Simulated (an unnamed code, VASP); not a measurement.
## Two plane-wave programs on CsCl

The input INCAR:

```
SYSTEM = CsCl
PREC = Accurate
ENCUT = 500
EDIFF = 1E-6
ISMEAR = 0
SIGMA = 0.05
LREAL = .FALSE.
LASPH = .TRUE.
NELM = 120
ALGO = Normal
ISIF = 2
LWAVE = .FALSE.
LCHARG = .FALSE.
GGA = PE
NBANDS = 15
GGA_COMPAT = .FALSE.
```

The input KPOINTS:

```
Automatic mesh
0
G
  6 6 6
  0 0 0
```

File POSCAR:

```
CsCl
1.0
    4.1230000000      0.0000000000     -0.1546125000
    0.0000000000      4.1230000000      0.0000000000
   -0.1546125000      0.0000000000      4.1230000000
Cs Cl
1 1
Direct
    0.0000000000      0.0000000000      0.0000000000
    0.5000000000      0.5000000000      0.5000000000
```

Input for the unnamed code:

```yaml
crystal:
  lattice:
    - [4.123, 0.0, -0.1546125]
    - [0.0, 4.123, 0.0]
    - [-0.1546125, 0.0, 4.123]
  atoms:
    - { symbol: Cs, position: [0.0, 0.0, 0.0] }
    - { symbol: Cl, position: [0.5, 0.5, 0.5] }
basis:
  ecutwfc: 420
kpoints:
  mp_grid: { grid: [6, 6, 6] }
hamiltonian:
  xc: pbe
scf:
  occupations: { method: gaussian, width: 0.05 }
output:
  forces: true
  stress: true
  eigenvalues: true
```

Change from the starting cell: strain -0.0750 x Voigt [0, 0, 0, 0, 1, 0], atoms carried along.

Alike in both runs: task single point; functional PBE; k mesh 6 × 6 × 6; occupations gaussian, width 0.05 eV; no spin polarisation.

```csv
,VASP,unnamed code
version,VASP 6.6.1,unnamed code
potentials or method,"VASP PAW PBE potentials, release 64 (Cs_sv, Cl), cutoff 500 eV","scalar-relativistic, plane waves, PAW"
valence electrons in the cell,16,16
```

VASP gave:

- gap on the k mesh at the Fermi level (eV): 5.23
- least direct gap on the mesh (eV): 5.23
- pressure (GPa): 1.2
- traceless stress, the component that is largest in VASP (GPa): 0.63

Task: Estimate the unnamed code's values.

Result: gap on the k mesh at the Fermi level (eV): 5.24; least direct gap on the mesh (eV): 5.24; pressure (GPa): 1.2; traceless stress, the component that is largest in VASP (GPa): 0.61.

Neither program's run includes spin-orbit coupling.

Time and hardware:

- unnamed code: 2.9 s of wall time on 1 thread of an Arm Neoverse V1, started by `dft run input.yaml --threads 1 --pin off --max-ram 2560MiB --backend cpu --events-out ev --progress --plain --runs-dir out`.

Each run was timed once on a shared host, so it is rough. A run may also have computed things that aren't shown. The unnamed code was a development build. These times show the scale of the cost.
